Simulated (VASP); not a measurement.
# Ni (Fm-3m) in VASP: single point with PBE+D3(BJ)

Aim: the single point of Ni with PBE+D3(BJ).

Everything below comes from runs of VASP 6.6.1. Logs are shortened: lines on timing, memory, paths and dates and some standing lists are left out, and cuts for length are marked.

## (1) The cell of the first run

It takes space group Fm-3m (No. 225, cubic). Conventional cell: a = 3.479 Å, b = 3.479 Å, c = 3.479 Å, α = 90.00°, β = 90.00°, γ = 90.00°. Within 3.2 Å of Ni (site symmetry m-3m) lie 12 Ni at 2.46 Å.

## (2) Single point, PBE+D3(BJ), collinear spin, ferromagnetic start

INCAR reads:

```
SYSTEM = Ni
  ALGO = Normal
  EDIFF = 1E-6
  ENCUT = 600
  GGA = PE
  GGA_COMPAT = .False.
  ISIF = 2
  ISMEAR = 0
  ISPIN = 2
  IVDW = 12
  LASPH = .True.
  LCHARG = .True.
  LELF = .True.
  LMAXMIX = 4
  LORBIT = 11
  LREAL = .False.
  LVHAR = .True.
  LWAVE = .False.
  MAGMOM = 0.81
  NBANDS = 15
  NELM = 200
  PREC = Accurate
  SIGMA = 0.1
```

KPOINTS reads:

```
k-points
0
Gamma
  20 20 20
  0 0 0
```

POSCAR reads:

```
Ni
1.0
    0.0000000000      1.7392938256      1.7392938256
    1.7392938256      0.0000000000      1.7392938256
    1.7392938256      1.7392938256      0.0000000000
Ni
1
Direct
    0.0000000000      0.0000000000      0.0000000000
```

Potentials or basis: VASP PAW PBE potentials, release 64 (Ni).

Launch:

```
> cat potpaw_PBE.64/Ni/POTCAR > POTCAR
> mpirun -np 1 vasp_std > vasp.out
```

OUTCAR:

```text
SYSTEM = Ni
   EDIFF = 1E-6
   ENCUT = 600
   GGA = PE
   ISIF = 2
   ISMEAR = 0
   ISPIN = 2
   IVDW = 12
   LASPH = .True.
   LORBIT = 11
   LREAL = .False.
   NELM = 200
   PREC = Accurate
 IVDW          = 12

 ion  position               nearest neighbor table
   1  0.000  0.000  0.000-

  LATTYP: Found a face centered cubic cell.
 ALAT       =     3.4785876512

  Lattice vectors:

 A1 = (   0.0000000000,   1.7392938256,   1.7392938256)
 A2 = (   1.7392938256,   0.0000000000,   1.7392938256)
 A3 = (   1.7392938256,   1.7392938256,   0.0000000000)

Analysis of symmetry for initial positions (statically):
=====================================================================
 Subroutine PRICEL returns:
 Original cell was already a primitive cell.

 Routine SETGRP: Setting up the symmetry group for a
 face centered cubic supercell.

 Subroutine GETGRP returns: Found 48 space group operations
 (whereof 48 operations were pure point group operations)
 out of a pool of 48 trial point group operations.

The static configuration has the point symmetry O_h .

Analysis of symmetry for dynamics (positions and initial velocities):
=====================================================================
 Subroutine PRICEL returns:
 Original cell was already a primitive cell.

 Routine SETGRP: Setting up the symmetry group for a
 face centered cubic supercell.

 Subroutine GETGRP returns: Found 48 space group operations
 (whereof 48 operations were pure point group operations)
 out of a pool of 48 trial point group operations.

The dynamic configuration has the point symmetry O_h .

Analysis of structural, dynamic, and magnetic symmetry:
=====================================================================
 Subroutine PRICEL returns:
 Original cell was already a primitive cell.

 Routine SETGRP: Setting up the symmetry group for a
 face centered cubic supercell.

 Subroutine GETGRP returns: Found 48 space group operations
 (whereof 48 operations were pure point group operations)
 out of a pool of 48 trial point group operations.

The overall configuration has the point symmetry O_h .

 Subroutine INISYM returns: Found 48 space group operations
 (whereof 48 operations are pure point group operations),
 and found     1 'primitive' translations

----------------------------------------------------------------------------------------

                                     Primitive cell

  volume of cell :      10.5232

[... 125 lines left out ...]

 Free energy of the ion-electron system (eV)
  ---------------------------------------------------
  ext. energy  EPLUGINS =         0.00000000
  ---------------------------------------------------
  free energy    TOTEN  =        -5.46686072 eV

  energy without entropy =       -5.45843580  energy(sigma->0) =       -5.46264826

 E-fermi :   9.8565     XC(G=0): -13.4534

 val. band max:        9.8548724399   @ k =   0.4000   0.0000   0.0000
 cond. band min:       9.8575613040   @ k =  -0.2500   0.1000   0.0000
 fundamental gap:      0.0026888641
 Fermi energy:         9.8565247194

 spin component 1

 k-point     1 :       0.0000    0.0000    0.0000
  band No.  band energies     occupation
      1       0.6117      1.00000
      2       7.3356      1.00000
      3       7.3356      1.00000
      4       7.3356      1.00000
      5       8.5683      1.00000
      6       8.5683      1.00000
      7      33.8636      0.00000
      8      37.9863      0.00000
      9      37.9863      0.00000
     10      37.9863      0.00000
     11      41.0395      0.00000
     12      41.0395      0.00000
     13      41.0395      0.00000
     14      43.9199      0.00000
[... 403 lines left out ...]
      4       7.5987      1.00000
      5       8.9188      1.00000
      6       9.2839      1.00000
      7      19.2680      0.00000
      8      31.9101      0.00000
      9      34.3799      0.00000
     10      36.4003      0.00000
     11      38.3131      0.00000
     12      40.1942      0.00000
     13      44.5714      0.00000
     14      51.3843      0.00000
     15      52.8249      0.00000

 [... further k-points ...]

 spin component 2

 k-point     1 :       0.0000    0.0000    0.0000
  band No.  band energies     occupation
      1       0.5786      1.00000
      2       8.0844      1.00000
      3       8.0844      1.00000
      4       8.0844      1.00000
      5       9.1509      1.00000
      6       9.1509      1.00000
      7      33.7064      0.00000
      8      37.9640      0.00000
      9      37.9640      0.00000
     10      37.9640      0.00000
     11      41.1440      0.00000
     12      41.1440      0.00000
     13      41.1440      0.00000
     14      43.8000      0.00000
[... 403 lines left out ...]
      4       8.1070      1.00000
      5       9.6451      0.99861
      6       9.9741      0.04820
      7      19.5170      0.00000
      8      31.8709      0.00000
      9      34.3915      0.00000
     10      36.5045      0.00000
     11      38.3453      0.00000
     12      40.2162      0.00000
     13      44.6378      0.00000
     14      51.4619      0.00000
     15      53.1477      0.00000

 [... further k-points ...]

------------------------ aborting loop because EDIFF is reached ----------------------------------------

 Edisp (eV)   -0.47887

 E8    (eV) :    -0.2071

  FORCE on cell =-STRESS in cart. coord.  units (eV):
  Direction    XX          YY          ZZ          XY          YZ          ZX
  --------------------------------------------------------------------------------------
  -------------------------------------------------------------------------------------
  Total      -0.01805    -0.01805    -0.01805    -0.00000     0.00000    -0.00000
  in kB      -2.74836    -2.74836    -2.74836    -0.00000     0.00000    -0.00000
  external pressure =       -2.75 kB  Pullay stress =        0.00 kB

 VOLUME and BASIS-vectors are now :
 -----------------------------------------------------------------------------
  energy-cutoff  :      600.00
  volume of cell :       10.52
      direct lattice vectors                 reciprocal lattice vectors
     0.000000000  1.739293826  1.739293826    -0.287472992  0.287472992  0.287472992
     1.739293826  0.000000000  1.739293826     0.287472992 -0.287472992  0.287472992
     1.739293826  1.739293826  0.000000000     0.287472992  0.287472992 -0.287472992

 POSITION                                       TOTAL-FORCE (eV/Angst)
 -----------------------------------------------------------------------------------
      0.00000      0.00000      0.00000         0.000000      0.000000      0.000000
 -----------------------------------------------------------------------------------
    total drift:                                0.000000      0.000000      0.000000

  FREE ENERGIE OF THE ION-ELECTRON SYSTEM (eV)
  ---------------------------------------------------
  free  energy   TOTEN  =        -5.9457331709 eV

  energy  without entropy=       -5.9373082577  energy(sigma->0) =       -5.94152071

 total charge

# of ion       s       p       d       tot
------------------------------------------
    1        0.512   0.528   8.330   9.371

 magnetization (x)

# of ion       s       p       d       tot
------------------------------------------
    1       -0.007  -0.025   0.664   0.632
```

OSZICAR:

```text
N       E                     dE             d eps       ncg     rms          rms(c)
DAV:   1     0.367100370609E+02    0.36710E+02   -0.46656E+03 16147   0.970E+02
DAV:   2    -0.484048201842E+01   -0.41551E+02   -0.38560E+02 17299   0.177E+02
DAV:   3    -0.648456108542E+01   -0.16441E+01   -0.16283E+01 18979   0.337E+01
DAV:   4    -0.649444283808E+01   -0.98818E-02   -0.98801E-02 18661   0.252E+00
DAV:   5    -0.649454934552E+01   -0.10651E-03   -0.10650E-03 19523   0.233E-01    0.102E+01
DAV:   6    -0.577106336993E+01    0.72349E+00   -0.12788E+01 22286   0.398E+01    0.561E+00
DAV:   7    -0.548542614002E+01    0.28564E+00   -0.20809E+00 20096   0.145E+01    0.204E+00
DAV:   8    -0.546952883498E+01    0.15897E-01   -0.24160E-02 20063   0.109E+00    0.948E-01
DAV:   9    -0.546726410728E+01    0.22647E-02   -0.17713E-03 25429   0.263E-01    0.251E-01
DAV:  10    -0.546687888978E+01    0.38522E-03   -0.34409E-04 25769   0.985E-02    0.432E-02
DAV:  11    -0.546685972811E+01    0.19162E-04   -0.44033E-05 23948   0.436E-02    0.312E-02
DAV:  12    -0.546686071807E+01   -0.98996E-06   -0.11994E-06 16342   0.846E-03
   1 F= -.59457332E+01 E0= -.59415207E+01  d E =-.842491E-02  mag=     0.6232
```

It took 84 s on 1 thread of Intel Xeon (Emerald Rapids), shared host; peak memory 0.2 GiB.

What came out:

```yaml
Free_energy: -5.9457 eV
Pressure: -0.3 GPa
Net_moment: 0.62 μB per cell
Site_moments: Ni +0.63 μB
Valence_electrons_inside_the_program's_atomic_spheres: Ni 9.37
Dispersion_energy_per_atom: -0.479 eV
```
